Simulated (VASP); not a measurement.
# ScAl3 in VASP: single point with PBE+D3(BJ)

Aim: the single point of ScAl3 with PBE+D3(BJ).

Program: VASP 6.6.1. These are calculated values, not measurements. Logs are shortened: lines on timing, memory, paths and dates and some standing lists are left out, and cuts for length are marked.

### 1 The cell of the first run

The cell holds a slab with vacuum, 16 atoms: a = 5.726 Å, b = 5.726 Å, c = 24.013 Å, α = 90.00°, β = 90.00°, γ = 120.00°.

### 2 Single point, PBE+D3(BJ)

File INCAR:

```
ALGO = Fast
DIPOL = 0.5 0.5 0.502
EDIFF = 1E-7
ENCUT = 520
GGA = PE
IDIPOL = 3
ISIF = 2
ISMEAR = 0
IVDW = 12
LASPH = T
LCHARG = F
LDIPOL = T
LREAL = Auto
LWAVE = F
NBANDS = 54
NELM = 80
PREC = Accurate
SIGMA = 0.1
```

File KPOINTS:

```
k-points
0
Gamma
  6 6 1
```

File POSCAR:

```
ScAl3
1.0
    5.7258802750      0.0000000000      0.0000000000
   -2.8629401375      4.9587577772      0.0000000000
    0.0000000000      0.0000000000     24.0127425010
Sc Al
4 12
Direct
    0.6666666667      0.3333333333      0.3539787261
    0.3333333333      0.6666666667      0.4513262420
    0.0000000000      0.0000000000      0.5486216068
    0.6666666667      0.3333333333      0.6465149709
    0.1666666667      0.3333333333      0.3539787261
    0.1666666667      0.8333333333      0.3539787261
    0.6666666667      0.8333333333      0.3539787261
    0.8333333333      0.6666666667      0.4513262420
    0.8333333333      0.1666666667      0.4513262420
    0.3333333333      0.1666666667      0.4513262420
    0.4968699664     -0.0062600673      0.5512362013
    0.4968699664      0.5031300336      0.5512362013
    0.0062600673      0.5031300336      0.5512362013
    0.1682508977      0.3365017955      0.6535419568
    0.1682508977      0.8317491023      0.6535419568
    0.6634982045      0.8317491023      0.6535419568
```

Potentials or basis: VASP PAW PBE potentials, release 64 (Sc_sv, Al).

Launch:

```
$ cat potpaw_PBE.64/Sc_sv/POTCAR potpaw_PBE.64/Al/POTCAR > POTCAR
$ mpirun -np 1 vasp_std > vasp.out
```

OUTCAR:

```text
EDIFF = 1E-7
   ENCUT = 520
   GGA = PE
   ISIF = 2
   ISMEAR = 0
   IVDW = 12
   LASPH = T
   LREAL = Auto
   NELM = 80
   PREC = Accurate
 IVDW          = 12

 ion  position               nearest neighbor table
   1  0.667  0.333  0.354-   9 2.86  10 2.86   8 2.86   5 2.86   5 2.86   6 2.86   7 2.86   7 2.86
                             6 2.86
   2  0.333  0.667  0.451-   6 2.86   7 2.86   5 2.86   8 2.86   8 2.86  10 2.86  10 2.86   9 2.86
                             9 2.86  13 2.90  11 2.90  12 2.90
   3  0.000  0.000  0.549-  10 2.86   8 2.86   9 2.86  11 2.86  13 2.86  12 2.86  12 2.86  11 2.86
                            13 2.86  15 3.02  16 3.02  14 3.02
   4  0.667  0.333  0.647-  13 2.84  12 2.84  11 2.84  14 2.87  16 2.87  15 2.87  15 2.87  14 2.87
                            16 2.87
   5  0.167  0.333  0.354-  10 2.86   9 2.86   2 2.86   1 2.86   1 2.86   7 2.86   6 2.86   6 2.86
                             7 2.86
   6  0.167  0.833  0.354-   2 2.86   8 2.86  10 2.86   7 2.86   7 2.86   1 2.86   5 2.86   5 2.86
                             1 2.86
   7  0.667  0.833  0.354-   8 2.86   2 2.86   9 2.86   6 2.86   6 2.86   1 2.86   1 2.86   5 2.86
                             5 2.86
   8  0.833  0.667  0.451-   3 2.86   7 2.86   6 2.86   1 2.86   2 2.86   2 2.86  10 2.86   9 2.86
                             9 2.86  10 2.86  12 2.92  13 2.92
   9  0.833  0.167  0.451-   3 2.86   1 2.86   5 2.86   7 2.86  10 2.86  10 2.86   2 2.86   8 2.86
                             8 2.86   2 2.86  11 2.92  13 2.92
  10  0.333  0.167  0.451-   3 2.86   5 2.86   1 2.86   6 2.86   9 2.86   9 2.86   2 2.86   2 2.86
                             8 2.86   8 2.86  12 2.92  11 2.92
  11  0.497  0.994  0.551-  12 2.81  13 2.81   4 2.84   3 2.86   3 2.86   2 2.90  12 2.92  13 2.92
                             9 2.92  10 2.92  16 2.95  15 2.95
  12  0.497  0.503  0.551-  13 2.81  11 2.81   4 2.84   3 2.86   3 2.86   2 2.90  13 2.92  11 2.92
                             8 2.92  10 2.92  14 2.95  16 2.95
  13  0.006  0.503  0.551-  12 2.81  11 2.81   4 2.84   3 2.86   3 2.86   2 2.90  12 2.92  11 2.92
                             9 2.92   8 2.92  14 2.95  15 2.95
  14  0.168  0.337  0.654-  15 2.84  16 2.84   4 2.87   4 2.87  15 2.89  16 2.89  13 2.95  12 2.95
                             3 3.02
  15  0.168  0.832  0.654-  16 2.84  14 2.84   4 2.87   4 2.87  16 2.89  14 2.89  11 2.95  13 2.95
                             3 3.02
  16  0.663  0.832  0.654-  15 2.84  14 2.84   4 2.87   4 2.87  15 2.89  14 2.89  11 2.95  12 2.95
                             3 3.02

  LATTYP: Found a hexagonal cell.
 ALAT       =     5.7258802750
 C/A-ratio  =     4.1937206766

  Lattice vectors:

 A1 = (   5.7258802750,   0.0000000000,   0.0000000000)
 A2 = (  -2.8629401375,   4.9587577772,   0.0000000000)
 A3 = (   0.0000000000,   0.0000000000,  24.0127425010)

Analysis of symmetry for initial positions (statically):
=====================================================================
 Subroutine PRICEL returns:
 Original cell was already a primitive cell.

 Routine SETGRP: Setting up the symmetry group for a
 hexagonal supercell.

 Subroutine GETGRP returns: Found  6 space group operations
 (whereof  6 operations were pure point group operations)
 out of a pool of 24 trial point group operations.

The static configuration has the point symmetry C_3v.

Analysis of symmetry for dynamics (positions and initial velocities):
=====================================================================
 Subroutine PRICEL returns:
 Original cell was already a primitive cell.

 Routine SETGRP: Setting up the symmetry group for a
 hexagonal supercell.

 Subroutine GETGRP returns: Found  6 space group operations
 (whereof  6 operations were pure point group operations)
 out of a pool of 24 trial point group operations.

The dynamic configuration has the point symmetry C_3v.

 Subroutine INISYM returns: Found  6 space group operations
 (whereof  6 operations are pure point group operations),
 and found     1 'primitive' translations

----------------------------------------------------------------------------------------

                                     Primitive cell

  volume of cell :     681.7999

  direct lattice vectors                    reciprocal lattice vectors
     5.725880275  0.000000000  0.000000000     0.174645636  0.100831705  0.000000000
    -2.862940137  4.958757777  0.000000000     0.000000000  0.201663409  0.000000000
     0.000000000  0.000000000 24.012742501     0.000000000  0.000000000  0.041644556

  length of vectors
     5.725880275  5.725880275 24.012742501     0.201663409  0.201663409  0.041644556

  position of ions in fractional coordinates (direct lattice)
     0.666666667  0.333333333  0.353978726
     0.333333333  0.666666667  0.451326242
     0.000000000  0.000000000  0.548621607
     0.666666667  0.333333333  0.646514971
     0.166666667  0.333333333  0.353978726
     0.166666667  0.833333333  0.353978726
[... 8 lines left out ...]
     0.168250898  0.831749102  0.653541957
     0.663498205  0.831749102  0.653541957

  ion indices of the primitive-cell ions
   primitive index   ion index
                 1           1
                 2           2
                 3           3
                 4           4
                 5           5
                 6           6
[... 8 lines left out ...]
                15          15
                16          16

----------------------------------------------------------------------------------------

 KPOINTS: k-points

Automatic generation of k-mesh.
 Grid dimensions read from file:
 generate k-points for:    6    6    1

 Generating k-lattice:

  Cartesian coordinates                     Fractional coordinates (reciprocal lattice)
     0.029107606  0.016805284  0.000000000     0.166666667  0.000000000  0.000000000
     0.000000000  0.033610568  0.000000000     0.000000000  0.166666667  0.000000000
     0.000000000  0.000000000  0.041644556     0.000000000  0.000000000  1.000000000

  Length of vectors
     0.033610568  0.033610568  0.041644556

  Shift w.r.t. Gamma in fractional coordinates (k-lattice)
     0.000000000  0.000000000  0.000000000

 Subroutine IBZKPT returns following result:
 ===========================================

 Found      7 irreducible k-points:

 Following reciprocal coordinates:
            Coordinates               Weight
  0.000000  0.000000  0.000000      1.000000
  0.166667 -0.000000  0.000000      6.000000
  0.333333 -0.000000  0.000000      6.000000
  0.500000  0.000000  0.000000      3.000000
  0.166667  0.166667  0.000000      6.000000
  0.333333  0.166667  0.000000     12.000000
  0.333333  0.333333  0.000000      2.000000
   k-points           NKPTS =      7   k-points in BZ     NKDIM =      7   number of bands    NBANDS=     54
   number of dos      NEDOS =    301   number of ions     NIONS =     16
   total plane-waves  NPLWV = 414720
   dimension x,y,z NGX =    48 NGY =   48 NGZ =  180
   dimension x,y,z NGXF=    96 NGYF=   96 NGZF=  360
   ions per type =               4  12
   NGX,Y,Z   is equivalent  to a cutoff of  13.94, 13.94, 12.46 a.u.
   NGXF,Y,Z  is equivalent  to a cutoff of  27.87, 27.87, 24.92 a.u.
 SYSTEM =  unknown system
   PREC   = accura    normal or accurate (medium, high low for compatibility)
   ISTART =      0    job   : 0-new  1-cont  2-samecut
   ICHARG =      2    charge: 1-file 2-atom 10-const
   ISPIN  =      1    spin polarized calculation?
   LNONCOLLINEAR =      F non collinear calculations
   LSORBIT =      F    spin-orbit coupling
   LASPH  =      T    aspherical Exc in radial PAW
   ENCUT  =  520.0 eV  38.22 Ry    6.18 a.u.  10.65 10.65 44.65*2*pi/ulx,y,z
   NELM   =     80;   NELMIN=  2; NELMDL= -5     # of ELM steps
   EDIFF  = 0.1E-06   stopping-criterion for ELM
   LREAL  =      T    real-space projection
   EDIFFG = 0.1E-05   stopping-criterion for IOM
   NSW    =      0    number of steps for IOM
   IBRION =     -1    ionic relax: 0-MD 1-quasi-New 2-CG
   NFREE  =      0    steps in history (QN), initial steepest desc. (CG)
   ISIF   =      2    stress and relaxation
   ISYM   =      2    0-nonsym 1-usesym 2-fastsym
   POTIM  = 0.5000    time-step for ionic-motion
   TEBEG  =    0.0;   TEEND  =   0.0 temperature during run
   PSTRESS=    0.0 pullay stress
   NELECT =      80.0000    total number of electrons
   NUPDOWN=      -1.0000    fix difference up-down
   EMIN   =  10.00;   EMAX   =-10.00  energy-range for DOS
   EFERMI =   0.00;   METHOD = LEGACY
   ISMEAR =     0;   SIGMA  =   0.10  broadening in eV -4-tet -1-fermi 0-gaus
   EFERMI_NEDOS =   21; number of points for ismear=-14 and -15
   IALGO  =     68    algorithm
   IMIX   =      4    mixing-type and parameters
     AMIX     =   0.40;   BMIX     =  1.00
     AMIX_MAG =   1.60;   BMIX_MAG =  1.00
  volume/ion in A,a.u.               =      42.61       287.56
  Fermi-wavevector in a.u.,A,eV,Ry     =   0.801467  1.514554  8.739702  0.642350
  Thomas-Fermi vector in A             =   1.908960
   LORBIT       =      0    0 simple, 1 ext, 2 COOP (PROOUT), +10 PAW based schemes
   GGA     = PE    functional components
   LHFCALC =     F    Hartree Fock is set to
   AEXX    =    0.0000 exact exchange contribution
   IVDW    =    12    specifies the selected vdW correction
   LEPSILON=     F    determine dielectric tensor
   LRPA    =     F    only Hartree local field effects (RPA)
 non-spin polarized calculation
 RMM-DIIS sequential band-by-band and
 Gauss-broadening in eV      SIGMA  =   0.10
  energy-cutoff  :      520.00
  volume of cell :      681.80
 maximum number of plane-waves:     18389
 NGX is ok and might be reduce to    48

 dipolmoment           0.000000      0.000000     -0.094387 electrons x Angstroem

 number of electron      79.9999996 magnetization

 dipolmoment           0.000000      0.000000      0.005486 electrons x Angstroem

 Free energy of the ion-electron system (eV)
  ---------------------------------------------------
  ext. energy  EPLUGINS =         0.00000000
  ---------------------------------------------------
  free energy    TOTEN  =       -72.59649433 eV

  energy without entropy =      -72.55789983  energy(sigma->0) =      -72.57719708

 E-fermi :   0.3428     XC(G=0):  -4.9238

 val. band max:        0.2785367747   @ k =   0.1667   0.1667   0.0000
 cond. band min:       0.3517899297   @ k =   0.3333  -0.0000   0.0000
 fundamental gap:      0.0732531550
 Fermi energy:         0.3427746648

 k-point     1 :       0.0000    0.0000    0.0000
  band No.  band energies     occupation
      1     -48.7665      2.00000
      2     -48.6401      2.00000
      3     -48.6056      2.00000
      4     -48.5671      2.00000
      5     -27.5795      2.00000
      6     -27.4599      2.00000
[... 44 lines left out ...]
     51       2.3211      0.00000
     52       2.3260      0.00000

 k-point     2 :       0.1667   -0.0000    0.0000
  band No.  band energies     occupation
      1     -48.7665      2.00000
      2     -48.6401      2.00000
      3     -48.6056      2.00000
      4     -48.5671      2.00000
      5     -27.5795      2.00000
      6     -27.4600      2.00000
[... 44 lines left out ...]
     51       2.5469      0.00000
     52       2.7597      0.00000
[... 218 lines left out ...]
     51       2.6582      0.00000
     52       2.7343      0.00000

 k-point     7 :       0.3333    0.3333    0.0000
  band No.  band energies     occupation
      1     -48.7665      2.00000
      2     -48.6400      2.00000
      3     -48.6055      2.00000
      4     -48.5671      2.00000
      5     -27.5796      2.00000
      6     -27.4602      2.00000
[... 44 lines left out ...]
     51       2.6863      0.00000
     52       2.7867      0.00000
 [bands above 52 left out]

------------------------ aborting loop because EDIFF is reached ----------------------------------------

 vacuum level on the upper side and lower side of the slab       (xc-potential included)        -0.069        -0.103

 Edisp (eV)   -4.62688

 E8    (eV) :    -2.1974

  FORCE on cell =-STRESS in cart. coord.  units (eV):
  Direction    XX          YY          ZZ          XY          YZ          ZX
  --------------------------------------------------------------------------------------
  -------------------------------------------------------------------------------------
  Total      -3.54980    -3.54980     2.65114    -0.00000     0.00000     0.00000
  in kB      -8.34176    -8.34176     6.22997    -0.00000     0.00000     0.00000
  external pressure =       -3.48 kB  Pullay stress =        0.00 kB

 VOLUME and BASIS-vectors are now :
 -----------------------------------------------------------------------------
  energy-cutoff  :      520.00
  volume of cell :      681.80
      direct lattice vectors                 reciprocal lattice vectors
     5.725880275  0.000000000  0.000000000     0.174645636  0.100831705  0.000000000
    -2.862940137  4.958757777  0.000000000     0.000000000  0.201663409  0.000000000
     0.000000000  0.000000000 24.012742501     0.000000000  0.000000000  0.041644556

 POSITION                                       TOTAL-FORCE (eV/Angst)
 -----------------------------------------------------------------------------------
      2.86294      1.65292      8.50000        -0.000000      0.000000      0.229551
     -0.00000      3.30584     10.83758         0.000000      0.000000      1.017436
      0.00000      0.00000     13.17391         0.000000      0.000000     -0.000374
      2.86294      1.65292     15.52460        -0.000000      0.000000      0.006825
      0.00000      1.65292      8.50000        -0.000000     -0.267811     -0.458415
     -1.43147      4.13230      8.50000        -0.231931      0.133906     -0.458415
[... 8 lines left out ...]
     -1.41786      4.12444     15.69333        -0.001567      0.000905      0.002126
      1.41786      4.12444     15.69333         0.001567      0.000905      0.002126
 -----------------------------------------------------------------------------------
    total drift:                               -0.000001     -0.000001     -0.003352

  FREE ENERGIE OF THE ION-ELECTRON SYSTEM (eV)
  ---------------------------------------------------
  free  energy   TOTEN  =       -77.2233711069 eV

  energy  without entropy=      -77.1847765996  energy(sigma->0) =      -77.20407385

 vacuum level on the upper side and lower side of the slab         4.508         4.473
```

Run time: 16 min. Hardware: 1 thread of Intel Xeon 6975P-C, shared host; peak memory 0.86 GiB.

Results:

```
Free energy                : -77.2234 eV
Largest force              : 1.017 eV/Å
Band gap on the k mesh     : zero (bands 40 and 41 overlap by 0.28 eV)
Dispersion energy per atom : -0.289 eV
```

Forces in eV/Å, atoms in the order of the input:
```
Sc   0.000  0.000  0.230
Sc   0.000  0.000  1.017
Sc   0.000  0.000  0.000
Sc   0.000  0.000  0.007
Al   0.000 -0.268 -0.458
Al  -0.232  0.134 -0.458
Al   0.232  0.134 -0.458
Al   0.000  0.172  0.044
Al   0.149 -0.086  0.044
Al  -0.149 -0.086  0.044
Al   0.000 -0.002 -0.005
Al  -0.001  0.001 -0.005
Al   0.001  0.001 -0.005
Al   0.000 -0.002  0.002
Al  -0.002  0.001  0.002
Al   0.002  0.001  0.002
```

The gap in the log of VASP goes by the Fermi energy; the results here count the filled bands.